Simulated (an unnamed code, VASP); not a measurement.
**Zr2HS4: VASP beside the unnamed code**

Contents of INCAR:

```
PREC     = Accurate       # precision mode
ENCUT    = 400            # plane-wave cutoff, eV
EDIFF    = 1E-6           # SCF threshold, eV
ISMEAR   = 0              # smearing method
SIGMA    = 0.05           # smearing width, eV
LREAL    = F              # projectors in reciprocal space
LASPH    = T              # aspherical terms in the spheres
NELM     = 120            # most SCF steps
ALGO     = Normal         # electronic algorithm
ISIF     = 2              # what is computed and relaxed
LWAVE    = F              # write WAVECAR
LCHARG   = T              # write CHGCAR
LDIPOL   = T            
IDIPOL   = 3            
DIPOL    = 0.5 0.5 0.276
GGA      = PE             # functional
IVDW     = 12             # dispersion correction
LELF     = T              # ELF
LVHAR    = T            
LVACPOTAV= T            
NBANDS   = 62             # bands
GGA_COMPAT= F            
NELMDL   = -8
```

Contents of KPOINTS:

```
Automatic mesh
0
Gamma
  6 6 1
```

The input POSCAR:

```
Zr2HS4
1.0
    7.2976778227      0.0000000000      0.0000000000
   -3.6488389114      6.3199743831      0.0000000000
    0.0000000000      0.0000000000     20.9171506047
S Zr H
8 4 2
Direct
    0.3333333333      0.1666666667      0.1912306354
    0.3333333333      0.6666666667      0.1912306354
    0.8333333333      0.1666666667      0.1912306354
    0.8333333333      0.6666666667      0.1912306354
    0.1666666667      0.3333333333      0.3306927762
    0.1666666667      0.8333333333      0.3306927762
    0.6666666667      0.3333333333      0.3306927762
    0.6666666667      0.8333333333      0.3306927762
    0.0000000000      0.0000000000      0.2609617058
    0.0000000000      0.5000000000      0.2609617058
    0.5000000000      0.0000000000      0.2609617058
    0.5000000000      0.5000000000      0.2609617058
    0.2449231649      0.7550768351      0.3675046736
    0.4217435018      0.5782564982      0.3675046736
```

Input for the unnamed code:

```yaml
crystal:
  lattice:
    - [7.2976778227, 0.0, 0.0]
    - [-3.6488389114, 6.3199743831, 0.0]
    - [0.0, 0.0, 20.9171506047]
  atoms:
    - { symbol: S, position: [0.3333333333, 0.1666666667, 0.1912306354] }
    - { symbol: S, position: [0.3333333333, 0.6666666667, 0.1912306354] }
    - { symbol: S, position: [0.8333333333, 0.1666666667, 0.1912306354] }
    - { symbol: S, position: [0.8333333333, 0.6666666667, 0.1912306354] }
    - { symbol: Zr, position: [0.0, 0.0, 0.2609617058] }
    - { symbol: Zr, position: [0.0, 0.5, 0.2609617058] }
    - { symbol: Zr, position: [0.5, 0.0, 0.2609617058] }
    - { symbol: Zr, position: [0.5, 0.5, 0.2609617058] }
    - { symbol: S, position: [0.1666666667, 0.3333333333, 0.3306927762] }
    - { symbol: S, position: [0.1666666667, 0.8333333333, 0.3306927762] }
    - { symbol: S, position: [0.6666666667, 0.3333333333, 0.3306927762] }
    - { symbol: S, position: [0.6666666667, 0.8333333333, 0.3306927762] }
    - { symbol: H, position: [0.2449231649, 0.7550768351, 0.3675046736] }
    - { symbol: H, position: [0.4217435018, 0.5782564982, 0.3675046736] }
basis:
  ecutwfc: 420
kpoints:
  mp_grid: { grid: [6, 6, 1] }
hamiltonian:
  xc: pbe
  pseudopotentials: { kind: paw, paw: { folder: soft_1 } }
  dispersion: d3bj
scf:
  occupations: { method: gaussian, width: 0.05 }
output:
  forces: true
  eigenvalues: true
efield:
  axis: 3
  dipole_correction: true
  ramp_width: 0.04
```

Alike in both runs: task single point; functional PBE; dispersion D3(BJ); k mesh 6 × 6 × 1; occupations gaussian, width 0.05 eV; no spin polarisation.

|  | VASP | unnamed code |
| --- | --- | --- |
| version | VASP 6.6.1 | unnamed code |
| potentials or method | VASP PAW PBE potentials, release 64 (S, Zr_sv, H) | scalar-relativistic, plane waves, PAW |
| plane-wave cutoff (eV) | 400 | 420 |
| valence electrons in the cell | 98 | 98 |

VASP gave:

- gap on the k mesh at the Fermi level (eV): none
- rms of the force components (eV/Å): 0.793
- work function, face that differs most (eV): 5.38

Task: What did the unnamed code give for the same quantities?

Result: gap on the k mesh at the Fermi level (eV): none; rms of the force components (eV/Å): 0.803; work function, face that differs most (eV): 5.39.

A gap of «none» marks a metal or a gap that the smearing closes.

How long it took:

- unnamed code: 52 s of wall time on 2 threads of an Arm Neoverse V1, started by `dft run input.yaml --threads 2 --pin off --max-ram 6144MiB --backend cpu --events-out ev --progress --plain --runs-dir out`.

Each time is that of a single run on a host shared with other jobs, which can slow it. A run may also have computed things that aren't shown. The unnamed code was a development build. These times show the scale of the cost.
